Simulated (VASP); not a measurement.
# GaSb (F-43m) in VASP: single point with PBE

Aim: the single point of GaSb with PBE.

Everything below comes from runs of VASP 6.6.1. Logs are shortened: lines on timing, memory, paths and dates and some standing lists are left out, and cuts for length are marked.

## Step 1: The cell of the first run

Symmetry: F-43m, No. 216, cubic system. Conventional cell: a = 6.214 Å, b = 6.214 Å, c = 6.214 Å, α = 90.00°, β = 90.00°, γ = 90.00°. Ga (site symmetry -43m) has 4 Sb at 2.69 Å within 3.5 Å. Sb (site symmetry -43m) has 4 Ga at 2.69 Å within 3.5 Å.

## Step 2: Single point, PBE

The input, POSCAR:

```
GaSb
1.0
    0.0000000000      3.1071657090      3.1071657090
    3.1071657090      0.0000000000      3.1071657090
    3.1071657090      3.1071657090      0.0000000000
Ga Sb
1 1
Direct
    0.0000000000      0.0000000000      0.0000000000
    0.2500000000      0.2500000000      0.2500000000
```

The input, INCAR.step1:

```
  PREC = Accurate
  ENCUT = 400
  EDIFF = 1E-6
  ISMEAR = 0
  SIGMA = 0.1
  LREAL = False
  LASPH = True
  NELM = 120
  ALGO = Normal
  ISIF = 2
  LWAVE = False
  LCHARG = True
  GGA = PE
  NBANDS = 16
  GGA_COMPAT = False
  NEDOS = 2001
  LORBIT = 11
```

The input, KPOINTS.step1:

```
regular mesh
0
Gamma
  12 12 12
```

The input, INCAR.step2:

```
  PREC = Accurate
  ENCUT = 400
  EDIFF = 1E-6
  ISMEAR = -5
  SIGMA = 0.1
  LREAL = False
  LASPH = True
  NELM = 120
  ALGO = Normal
  ISIF = 2
  LWAVE = False
  LCHARG = False
  GGA = PE
  LORBIT = 11
  NEDOS = 2001
  ICHARG = 11
  GGA_COMPAT = False
```

The input, KPOINTS.step2:

```
regular mesh
0
Gamma
  18 18 18
```

Potentials or basis: VASP PAW PBE potentials, release 64 (Ga_d, Sb).

Started as:

```sh
$ cat potpaw_PBE.64/Ga_d/POTCAR potpaw_PBE.64/Sb/POTCAR > POTCAR
$ cp INCAR.step1 INCAR
$ cp KPOINTS.step1 KPOINTS
$ mpirun -np 1 vasp_std > vasp.out
$ cp INCAR.step2 INCAR
$ cp KPOINTS.step2 KPOINTS
$ mpirun -np 1 vasp_std > vasp.out
```

OUTCAR:

```text
PREC = Accurate
   ENCUT = 400
   EDIFF = 1E-6
   ISMEAR = -5
   LREAL = False
   LASPH = True
   NELM = 120
   ISIF = 2
   GGA = PE
   LORBIT = 11
   ICHARG = 11

 ion  position               nearest neighbor table
   1  0.000  0.000  0.000-   2 2.69   2 2.69   2 2.69   2 2.69
   2  0.250  0.250  0.250-   1 2.69   1 2.69   1 2.69   1 2.69

  LATTYP: Found a face centered cubic cell.
 ALAT       =     6.2143314180

  Lattice vectors:

 A1 = (   0.0000000000,   3.1071657090,   3.1071657090)
 A2 = (   3.1071657090,   0.0000000000,   3.1071657090)
 A3 = (   3.1071657090,   3.1071657090,   0.0000000000)

Analysis of symmetry for initial positions (statically):
=====================================================================
 Subroutine PRICEL returns:
 Original cell was already a primitive cell.

 Routine SETGRP: Setting up the symmetry group for a
 face centered cubic supercell.

 Subroutine GETGRP returns: Found 24 space group operations
 (whereof 24 operations were pure point group operations)
 out of a pool of 48 trial point group operations.

The static configuration has the point symmetry T_d .

Analysis of symmetry for dynamics (positions and initial velocities):
=====================================================================
 Subroutine PRICEL returns:
 Original cell was already a primitive cell.

 Routine SETGRP: Setting up the symmetry group for a
 face centered cubic supercell.

 Subroutine GETGRP returns: Found 24 space group operations
 (whereof 24 operations were pure point group operations)
 out of a pool of 48 trial point group operations.

The dynamic configuration has the point symmetry T_d .

 Subroutine INISYM returns: Found 24 space group operations
 (whereof 24 operations are pure point group operations),
 and found     1 'primitive' translations

----------------------------------------------------------------------------------------

                                     Primitive cell

  volume of cell :      59.9961

  direct lattice vectors                    reciprocal lattice vectors
     0.000000000  3.107165709  3.107165709    -0.160918357  0.160918357  0.160918357
     3.107165709  0.000000000  3.107165709     0.160918357 -0.160918357  0.160918357
     3.107165709  3.107165709  0.000000000     0.160918357  0.160918357 -0.160918357

  length of vectors
     4.394195886  4.394195886  4.394195886     0.278718770  0.278718770  0.278718770

  position of ions in fractional coordinates (direct lattice)
     0.000000000  0.000000000  0.000000000
     0.250000000  0.250000000  0.250000000

  ion indices of the primitive-cell ions
   primitive index   ion index
                 1           1
                 2           2

----------------------------------------------------------------------------------------

 KPOINTS: regular mesh

Automatic generation of k-mesh.
 Grid dimensions read from file:
 generate k-points for:   18   18   18

 Generating k-lattice:

  Cartesian coordinates                     Fractional coordinates (reciprocal lattice)
    -0.008939909  0.008939909  0.008939909     0.055555556  0.000000000  0.000000000
     0.008939909 -0.008939909  0.008939909     0.000000000  0.055555556  0.000000000
     0.008939909  0.008939909 -0.008939909     0.000000000  0.000000000  0.055555556

  Length of vectors
     0.015484376  0.015484376  0.015484376

  Shift w.r.t. Gamma in fractional coordinates (k-lattice)
     0.000000000  0.000000000  0.000000000

 TETIRR: Found    806 inequivalent tetrahedra from    34992

 Subroutine IBZKPT returns following result:
 ===========================================

 Found    195 irreducible k-points:

 Following reciprocal coordinates:
            Coordinates               Weight
  0.000000  0.000000  0.000000      1.000000
  0.055556  0.000000  0.000000      8.000000
  0.111111  0.000000  0.000000      8.000000
  0.166667  0.000000  0.000000      8.000000
  0.222222  0.000000  0.000000      8.000000
  0.277778  0.000000  0.000000      8.000000
[... 16 lines left out ...]
 -0.277778  0.055556  0.000000     24.000000
 -0.222222  0.055556  0.000000     24.000000
 [... further k-points ...]
   k-points           NKPTS =    195   k-points in BZ     NKDIM =    195   number of bands    NBANDS=     13
   number of dos      NEDOS =   2001   number of ions     NIONS =      2
   total plane-waves  NPLWV =  27000
   dimension x,y,z NGX =    30 NGY =   30 NGZ =   30
   dimension x,y,z NGXF=    60 NGYF=   60 NGZF=   60
   ions per type =               1   1
   NGX,Y,Z   is equivalent  to a cutoff of  11.35, 11.35, 11.35 a.u.
   NGXF,Y,Z  is equivalent  to a cutoff of  22.70, 22.70, 22.70 a.u.
 SYSTEM =  unknown system
   PREC   = accura    normal or accurate (medium, high low for compatibility)
   ISTART =      0    job   : 0-new  1-cont  2-samecut
   ICHARG =     11    charge: 1-file 2-atom 10-const
   ISPIN  =      1    spin polarized calculation?
   LNONCOLLINEAR =      F non collinear calculations
   LSORBIT =      F    spin-orbit coupling
   LASPH  =      T    aspherical Exc in radial PAW
   ENCUT  =  400.0 eV  29.40 Ry    5.42 a.u.   7.17  7.17  7.17*2*pi/ulx,y,z
   NELM   =    120;   NELMIN=  2; NELMDL=  0     # of ELM steps
   EDIFF  = 0.1E-05   stopping-criterion for ELM
   LREAL  =      F    real-space projection
   EDIFFG = 0.1E-04   stopping-criterion for IOM
   NSW    =      0    number of steps for IOM
   IBRION =     -1    ionic relax: 0-MD 1-quasi-New 2-CG
   NFREE  =      0    steps in history (QN), initial steepest desc. (CG)
   ISIF   =      2    stress and relaxation
   ISYM   =      2    0-nonsym 1-usesym 2-fastsym
   POTIM  = 0.5000    time-step for ionic-motion
   TEBEG  =    0.0;   TEEND  =   0.0 temperature during run
   PSTRESS=    0.0 pullay stress
   NELECT =      18.0000    total number of electrons
   NUPDOWN=      -1.0000    fix difference up-down
   EMIN   =  10.00;   EMAX   =-10.00  energy-range for DOS
   EFERMI =   0.00;   METHOD = LEGACY
   ISMEAR =    -5;   SIGMA  =   0.10  broadening in eV -4-tet -1-fermi 0-gaus
   EFERMI_NEDOS =   21; number of points for ismear=-14 and -15
   IALGO  =     38    algorithm
   IMIX   =      4    mixing-type and parameters
     AMIX     =   0.40;   BMIX     =  1.00
     AMIX_MAG =   1.60;   BMIX_MAG =  1.00
  volume/ion in A,a.u.               =      30.00       202.44
  Fermi-wavevector in a.u.,A,eV,Ry     =   1.095951  2.071048 16.342083  1.201109
  Thomas-Fermi vector in A             =   2.232284
   LORBIT       =     11    0 simple, 1 ext, 2 COOP (PROOUT), +10 PAW based schemes
   GGA     = PE    functional components
   LHFCALC =     F    Hartree Fock is set to
   AEXX    =    0.0000 exact exchange contribution
   IVDW    =     0    specifies the selected vdW correction
   LEPSILON=     F    determine dielectric tensor
   LRPA    =     F    only Hartree local field effects (RPA)
 non-spin polarized calculation
 Fermi weights with tetrahedron method with Bloechl corrections
  energy-cutoff  :      400.00
  volume of cell :       60.00
 maximum number of plane-waves:      1113
 NGX is ok and might be reduce to    30

 number of electron      18.0000017 magnetization

 Free energy of the ion-electron system (eV)
  ---------------------------------------------------
  ext. energy  EPLUGINS =         0.00000000
  ---------------------------------------------------
  free energy    TOTEN  =        -7.37178391 eV

  energy without entropy =       -7.37178391  energy(sigma->0) =       -7.37178391

 E-fermi :   4.4030     XC(G=0):  -8.8862

 val. band max:        4.4022393904   @ k =   0.0000   0.0000   0.0000
 cond. band min:       4.4022397346   @ k =   0.0000   0.0000   0.0000
 fundamental gap:      0.0000003442
 Fermi energy:         4.4030215818

 k-point     1 :       0.0000    0.0000    0.0000
  band No.  band energies     occupation
      1     -10.5440      2.00000
      2     -10.5440      2.00000
      3     -10.5440      2.00000
      4     -10.5003      2.00000
      5     -10.5003      2.00000
      6      -6.7588      2.00000
      7       4.1098      2.00000
      8       4.4022      2.00000
      9       4.4022      2.00000
     10       4.4022      0.00000
     11       7.1890      0.00000
     12       7.1890      0.00000
     13       7.1890      0.00000

 k-point     2 :       0.0556    0.0000    0.0000
  band No.  band energies     occupation
      1     -10.5448      2.00000
      2     -10.5438      2.00000
      3     -10.5438      2.00000
      4     -10.5005      2.00000
      5     -10.5005      2.00000
      6      -6.7288      2.00000
      7       3.4326      2.00000
      8       4.3496      2.00000
      9       4.3496      2.00000
     10       4.9097     -0.00000
     11       7.2623      0.00000
     12       7.2623      0.00000
     13       7.2770      0.00000

 k-point     3 :       0.1111    0.0000    0.0000
  band No.  band energies     occupation
      1     -10.5467      2.00000
      2     -10.5429      2.00000
      3     -10.5429      2.00000
      4     -10.5006      2.00000
      5     -10.5006      2.00000
      6      -6.6394      2.00000
      7       2.5678      2.00000
      8       4.2117      2.00000
      9       4.2117      2.00000
     10       5.2355      0.00000
     11       7.4540      0.00000
     12       7.4540      0.00000
     13       7.6161      0.00000

 k-point     4 :       0.1667    0.0000    0.0000
  band No.  band energies     occupation
      1     -10.5498      2.00000
      2     -10.5415      2.00000
      3     -10.5415      2.00000
      4     -10.5007      2.00000
      5     -10.5007      2.00000
      6      -6.4934      2.00000
      7       1.6940      2.00000
      8       4.0297      2.00000
      9       4.0297      2.00000
     10       5.2715      0.00000
     11       7.6988      0.00000
     12       7.6988      0.00000
     13       8.2238      0.00000

 k-point     5 :       0.2222    0.0000    0.0000
  band No.  band energies     occupation
      1     -10.5535      2.00000
      2     -10.5400      2.00000
      3     -10.5400      2.00000
      4     -10.5008      2.00000
      5     -10.5008      2.00000
      6      -6.2959      2.00000
      7       0.8503      2.00000
      8       3.8395      2.00000
      9       3.8395      2.00000
     10       5.1663      0.00000
     11       7.9247      0.00000
     12       7.9247      0.00000
     13       8.9880      0.00000
[... 257 lines left out ...]
 k-point    22 :      -0.3333    0.0556    0.0000
  band No.  band energies     occupation
      1     -10.5626      2.00000
      2     -10.5365      2.00000
      3     -10.5360      2.00000
      4     -10.5011      2.00000
      5     -10.5003      2.00000
      6      -5.6784      2.00000
      7      -0.8437      2.00000
      8       3.0690      2.00000
      9       3.5427      2.00000
     10       5.1647      0.00000
     11       8.1164      0.00000
     12       8.2261      0.00000
     13      10.6845      0.00000

 k-point    23 :      -0.2778    0.0556    0.0000
  band No.  band energies     occupation
      1     -10.5592      2.00000
      2     -10.5379      2.00000
      3     -10.5372      2.00000
      4     -10.5013      2.00000
      5     -10.5004      2.00000
      6      -5.9449      2.00000
      7      -0.1913      2.00000
      8       3.1869      2.00000
      9       3.7094      2.00000
     10       5.2741      0.00000
     11       8.0173      0.00000
     12       8.2156      0.00000
     13       9.9835      0.00000

 k-point    24 :      -0.2222    0.0556    0.0000
  band No.  band energies     occupation
      1     -10.5555      2.00000
      2     -10.5396      2.00000
      3     -10.5386      2.00000
      4     -10.5013      2.00000
      5     -10.5004      2.00000
      6      -6.1946      2.00000
      7       0.5532      2.00000
      8       3.3519      2.00000
      9       3.8972      2.00000
     10       5.3976      0.00000
     11       7.8524      0.00000
     12       8.0837      0.00000
     13       9.2726      0.00000

 [... further k-points ...]
[... 5 lines left out ...]
  --------------------------------------------------------------------------------------
  -------------------------------------------------------------------------------------
  Total       -0.0728846     -0.0728846     -0.0728846      0.0000000      0.0000000     -0.0000000
  in kB       -1.9463608     -1.9463608     -1.9463608      0.0000000      0.0000000     -0.0000000
  external PRESSURE =      -1.9463608 kB  Pullay stress =       0.0000000 kB

 VOLUME and BASIS-vectors are now :
 -----------------------------------------------------------------------------
  energy-cutoff  :      400.00
  volume of cell :       60.00
      direct lattice vectors                 reciprocal lattice vectors
     0.000000000  3.107165709  3.107165709    -0.160918357  0.160918357  0.160918357
     3.107165709  0.000000000  3.107165709     0.160918357 -0.160918357  0.160918357
     3.107165709  3.107165709  0.000000000     0.160918357  0.160918357 -0.160918357

 POSITION                                       TOTAL-FORCE (eV/Angst)
 -----------------------------------------------------------------------------------
      0.00000      0.00000      0.00000        -0.000000     -0.000000     -0.000000
      1.55358      1.55358      1.55358         0.000000      0.000000      0.000000
 -----------------------------------------------------------------------------------
    total drift:                               -0.000000     -0.000000     -0.000000

  FREE ENERGIE OF THE ION-ELECTRON SYSTEM (eV)
  ---------------------------------------------------
  free  energy   TOTEN  =        -7.3717839125 eV

  energy  without entropy=       -7.3717839125  energy(sigma->0) =       -7.37178391

 total charge

# of ion       s       p       d       tot
------------------------------------------
    1        0.913   0.722   9.957  11.592
    2        1.135   1.310   0.025   2.470
--------------------------------------------------
tot          2.047   2.032   9.982  14.062
```

It took 81 s on 1 thread of Intel Xeon 8481C, shared host; peak memory 0.25 GiB.

What came out:

```
Valence electrons inside the program's atomic spheres : Ga 11.59; Sb 2.47
```

Levels at points of the mesh, in eV from the Fermi level:
```csv
k point,band 7,band 8,band 9,band 10,band 11,band 12
"(0.00, 0.00, 0.00)",-0.29,0.00,0.00,0.00,2.79,2.79
"(0.50, 0.00, 0.00)",-6.14,-1.08,-1.08,0.31,3.74,3.74
"(0.50, 0.50, 0.00)",-6.61,-2.42,-2.42,0.95,1.34,8.38
```

Caveat: spin-orbit coupling is left out, which moves the levels of the heavy elements.
